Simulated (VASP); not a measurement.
# Bi2S (Fm-3m) in VASP: single point with r2SCAN

Aim: the single point of Bi2S with r2SCAN.

Everything below comes from runs of VASP 6.6.1. Logs are shortened: lines on timing, memory, paths and dates and some standing lists are left out, and cuts for length are marked.

## Step 1: The cell of the first run

Symmetry: Fm-3m, No. 225, cubic system. The conventional cell has a = 7.845 Å, b = 7.845 Å, c = 7.845 Å, α = 90.00°, β = 90.00°, γ = 90.00°. Bi (site symmetry -43m) has 4 S at 3.40 Å and 6 Bi at 3.92 Å within 4.5 Å. S (site symmetry m-3m) has 8 Bi at 3.40 Å within 4.5 Å.

## Step 2: Single point, r2SCAN

POSCAR reads:

```
Bi2S
1.0
    0.0000000000      3.9223910000      3.9223910000
    3.9223910000      0.0000000000      3.9223910000
    3.9223910000      3.9223910000      0.0000000000
Bi S
2 1
Direct
    0.2500000000      0.2500000000      0.2500000000
    0.7500000000      0.7500000000      0.7500000000
    0.0000000000      0.0000000000      0.0000000000
```

INCAR.step1 reads:

```
PREC = Accurate
ENCUT = 550
ISMEAR = -1
SIGMA = 0.078
LREAL = F
LASPH = T
NELM = 120
NBANDS = 25
GGA = PE
ALGO = Normal
EDIFF = 1E-5
LWAVE = T
LCHARG = F
GGA_COMPAT = F
```

INCAR.step2 reads:

```
PREC = Accurate
ENCUT = 550
EDIFF = 1E-6
ISMEAR = -1
SIGMA = 0.078
LREAL = F
LASPH = T
NELM = 120
ALGO = Normal
ISIF = 2
LWAVE = F
LCHARG = F
METAGGA = R2SCAN
LMIXTAU = T
NBANDS = 25
ISTART = 1
GGA_COMPAT = F
```

KPOINTS reads:

```
regular mesh
0
Gamma
  8 8 8
```

Potentials or basis: VASP PAW PBE potentials, release 64 (Bi_d, S).

On the command line:

```
cat potpaw_PBE.64/Bi_d/POTCAR potpaw_PBE.64/S/POTCAR > POTCAR
cp INCAR.step1 INCAR
mpirun -np 1 vasp_std > vasp.out
cp INCAR.step2 INCAR
mpirun -np 1 vasp_std > vasp.out
```

OUTCAR:

```text
PREC = Accurate
   ENCUT = 550
   EDIFF = 1E-6
   ISMEAR = -1
   LREAL = F
   LASPH = T
   NELM = 120
   ISIF = 2
   METAGGA = R2SCAN
   ISTART = 1

 ion  position               nearest neighbor table
   1  0.250  0.250  0.250-   2 3.92   2 3.92   2 3.92   2 3.92   2 3.92   2 3.92
   2  0.750  0.750  0.750-   1 3.92   1 3.92   1 3.92   1 3.92   1 3.92   1 3.92
   3  0.000  0.000  0.000-

  LATTYP: Found a face centered cubic cell.
 ALAT       =     7.8447820000

  Lattice vectors:

 A1 = (   0.0000000000,   3.9223910000,   3.9223910000)
 A2 = (   3.9223910000,   0.0000000000,   3.9223910000)
 A3 = (   3.9223910000,   3.9223910000,   0.0000000000)

Analysis of symmetry for initial positions (statically):
=====================================================================
 Subroutine PRICEL returns:
 Original cell was already a primitive cell.

 Routine SETGRP: Setting up the symmetry group for a
 face centered cubic supercell.

 Subroutine GETGRP returns: Found 48 space group operations
 (whereof 48 operations were pure point group operations)
 out of a pool of 48 trial point group operations.

The static configuration has the point symmetry O_h .

Analysis of symmetry for dynamics (positions and initial velocities):
=====================================================================
 Subroutine PRICEL returns:
 Original cell was already a primitive cell.

 Routine SETGRP: Setting up the symmetry group for a
 face centered cubic supercell.

 Subroutine GETGRP returns: Found 48 space group operations
 (whereof 48 operations were pure point group operations)
 out of a pool of 48 trial point group operations.

The dynamic configuration has the point symmetry O_h .

 Subroutine INISYM returns: Found 48 space group operations
 (whereof 48 operations are pure point group operations),
 and found     1 'primitive' translations

----------------------------------------------------------------------------------------

                                     Primitive cell

  volume of cell :     120.6932

  direct lattice vectors                    reciprocal lattice vectors
[... 81 lines left out ...]
   ISTART =      1    job   : 0-new  1-cont  2-samecut
   ICHARG =      0    charge: 1-file 2-atom 10-const
   ISPIN  =      1    spin polarized calculation?
   LNONCOLLINEAR =      F non collinear calculations
   LSORBIT =      F    spin-orbit coupling
   LASPH  =      T    aspherical Exc in radial PAW
   ENCUT  =  550.0 eV  40.42 Ry    6.36 a.u.  10.61 10.61 10.61*2*pi/ulx,y,z
   NELM   =    120;   NELMIN=  2; NELMDL=  0     # of ELM steps
   EDIFF  = 0.1E-05   stopping-criterion for ELM
   LREAL  =      F    real-space projection
   EDIFFG = 0.1E-04   stopping-criterion for IOM
   NSW    =      0    number of steps for IOM
   IBRION =     -1    ionic relax: 0-MD 1-quasi-New 2-CG
   NFREE  =      0    steps in history (QN), initial steepest desc. (CG)
   ISIF   =      2    stress and relaxation
   ISYM   =      2    0-nonsym 1-usesym 2-fastsym
   POTIM  = 0.5000    time-step for ionic-motion
   TEBEG  =    0.0;   TEEND  =   0.0 temperature during run
   PSTRESS=    0.0 pullay stress
   NELECT =      36.0000    total number of electrons
   NUPDOWN=      -1.0000    fix difference up-down
   EMIN   =  10.00;   EMAX   =-10.00  energy-range for DOS
   EFERMI =   0.00;   METHOD = LEGACY
   ISMEAR =    -1;   SIGMA  =   0.08  broadening in eV -4-tet -1-fermi 0-gaus
   EFERMI_NEDOS =   21; number of points for ismear=-14 and -15
   IALGO  =     38    algorithm
   IMIX   =      4    mixing-type and parameters
     AMIX     =   0.40;   BMIX     =  1.00
     AMIX_MAG =   1.60;   BMIX_MAG =  1.00
  volume/ion in A,a.u.               =      40.23       271.49
  Fermi-wavevector in a.u.,A,eV,Ry     =   1.093826  2.067031 16.278753  1.196455
  Thomas-Fermi vector in A             =   2.230119
   LORBIT       =      0    0 simple, 1 ext, 2 COOP (PROOUT), +10 PAW based schemes
   METAGGA = R2SCAN    functional components
   LHFCALC =     F    Hartree Fock is set to
   AEXX    =    0.0000 exact exchange contribution
   IVDW    =     0    specifies the selected vdW correction
   LEPSILON=     F    determine dielectric tensor
   LRPA    =     F    only Hartree local field effects (RPA)
 non-spin polarized calculation
  energy-cutoff  :      550.00
  volume of cell :      120.69
 maximum number of plane-waves:      3582
   NGX = 21   NGY = 21   NGZ = 21

 number of electron      36.0000012 magnetization

 Free energy of the ion-electron system (eV)
  ---------------------------------------------------
  ext. energy  EPLUGINS =         0.00000000
  ---------------------------------------------------
  free energy    TOTEN  =      -122.53066827 eV

  energy without entropy =     -122.43915302  energy(sigma->0) =     -122.48491064

 E-fermi :   3.3050     XC(G=0):  -8.8717

 val. band max:        3.2948072475   @ k =   0.5000   0.2500   0.1250
 cond. band min:       3.3186881621   @ k =  -0.2500   0.5000   0.2500
 fundamental gap:      0.0238809146
 Fermi energy:         3.3049751092

 k-point     1 :       0.0000    0.0000    0.0000
  band No.  band energies     occupation
      1     -20.5025      2.00000
      2     -20.5025      2.00000
      3     -20.4760      2.00000
      4     -20.4760      2.00000
      5     -20.4760      2.00000
      6     -20.4519      2.00000
[... 661 lines left out ...]
     24      10.5238      0.00000
     25      11.3742      0.00000

 [... further k-points ...]

------------------------ aborting loop because EDIFF is reached ----------------------------------------

  FORCE on cell =-STRESS in cart. coord.  units (eV):
  Direction    XX          YY          ZZ          XY          YZ          ZX
  --------------------------------------------------------------------------------------
  -------------------------------------------------------------------------------------
  Total       -6.0974680     -6.0974680     -6.0974680      0.0000000     -0.0000000      0.0000000
  in kB      -80.9426586    -80.9426586    -80.9426586      0.0000000     -0.0000000      0.0000000
  external PRESSURE =     -80.9426586 kB  Pullay stress =       0.0000000 kB

 VOLUME and BASIS-vectors are now :
 -----------------------------------------------------------------------------
  energy-cutoff  :      550.00
  volume of cell :      120.69
      direct lattice vectors                 reciprocal lattice vectors
     0.000000000  3.922391000  3.922391000    -0.127473268  0.127473268  0.127473268
     3.922391000  0.000000000  3.922391000     0.127473268 -0.127473268  0.127473268
     3.922391000  3.922391000  0.000000000     0.127473268  0.127473268 -0.127473268

 POSITION                                       TOTAL-FORCE (eV/Angst)
 -----------------------------------------------------------------------------------
      1.96120      1.96120      1.96120         0.000000      0.000000      0.000000
      5.88359      5.88359      5.88359        -0.000000     -0.000000     -0.000000
      0.00000      0.00000      0.00000        -0.000000      0.000000      0.000000
 -----------------------------------------------------------------------------------
    total drift:                               -0.000000     -0.000000     -0.000000

  FREE ENERGIE OF THE ION-ELECTRON SYSTEM (eV)
  ---------------------------------------------------
  free  energy   TOTEN  =      -122.5306682670 eV

  energy  without entropy=     -122.4391530199  energy(sigma->0) =     -122.48491064
```

OSZICAR.step1:

```text
N       E                     dE             d eps       ncg     rms          rms(c)
DAV:   1     0.341276003429E+03    0.34128E+03   -0.18538E+04  1450   0.153E+03
DAV:   2     0.230124394716E+02   -0.31826E+03   -0.31184E+03  1516   0.400E+02
DAV:   3    -0.909979072996E+01   -0.32112E+02   -0.31430E+02  1821   0.140E+02
DAV:   4    -0.104587781556E+02   -0.13590E+01   -0.13512E+01  1602   0.303E+01
DAV:   5    -0.105194070784E+02   -0.60629E-01   -0.60622E-01  2130   0.620E+00    0.535E+00
DAV:   6    -0.993991788544E+01    0.57949E+00   -0.19699E+00  1715   0.659E+00    0.457E+00
DAV:   7    -0.986144000527E+01    0.78478E-01   -0.42531E-01  1687   0.268E+00    0.192E+00
DAV:   8    -0.985586607240E+01    0.55739E-02   -0.80285E-02  1539   0.112E+00    0.243E-01
DAV:   9    -0.985598651144E+01   -0.12044E-03   -0.28603E-03  1892   0.314E-01    0.195E-01
DAV:  10    -0.985651376622E+01   -0.52725E-03   -0.92426E-04  1569   0.275E-01    0.654E-02
DAV:  11    -0.985646009878E+01    0.53667E-04   -0.20519E-04  1847   0.115E-01    0.168E-02
DAV:  12    -0.985646403645E+01   -0.39377E-05   -0.37555E-05  1284   0.302E-02
   1 F= -.98564640E+01 E0= -.98096579E+01  d E =-.936123E-01
```

It took 6.8 min on 1 thread of Intel Xeon 8481C, shared host; peak memory 0.33 GiB.

What came out:

```yaml
Free_energy: -122.5307 eV
Pressure: -8.1 GPa
Band_gap_on_the_k_mesh: zero (bands 18 and 19 overlap by 2.13 eV)
```

Caveat: the cell stands under tension; the PAW data sets were made with another functional, which shifts forces and pressure a little; spin-orbit coupling is left out, which moves the levels of the heavy elements.

The gap in the log of VASP goes by the Fermi energy; the results here count the filled bands.